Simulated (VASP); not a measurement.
ZrTa, 2 atoms in the cell. The structure is cubic, space group Pm-3m (No. 221). The conventional cell has a = 3.441 Å, b = 3.441 Å, c = 3.441 Å, α = 90.00°, β = 90.00°, γ = 90.00°. Within 3.9 Å of Zr (site symmetry m-3m) lie 8 Ta at 2.98 Å and 6 Zr at 3.44 Å. Within 3.9 Å of Ta (site symmetry m-3m) lie 8 Zr at 2.98 Å and 6 Ta at 3.44 Å. 

- Program: VASP 6.6.1
- Task: single point
- Functional: PBE
- Potentials or basis: VASP PAW PBE potentials, release 64 (Zr_sv, Ta_pv)
- Cutoff: 520 eV
- k mesh: 16 × 16 × 16
- Occupations: gaussian, width 0.1 eV
- Spin: no spin polarisation
- Dipole correction: no
- Further INCAR settings: ALGO = Normal; EDIFF = 1e-06; NBANDS = 18

Potentials or basis: VASP PAW PBE potentials, release 64 (Zr_sv, Ta_pv).

Launch:

```console
$ cat potpaw_PBE.64/Zr_sv/POTCAR potpaw_PBE.64/Ta_pv/POTCAR > POTCAR
$ mpirun -np 1 vasp_std > vasp.out
```

Hardware: 1 thread of Intel(R) Xeon(R) 6975P-C (Granite Rapids) (shared host).

Q: How long does it take, and how much memory?

A: It took 42 s on 1 thread of Intel(R) Xeon(R) 6975P-C (Granite Rapids) (shared host), peak memory 0.25 GiB. Counts: scf iterations 12, k points 165.
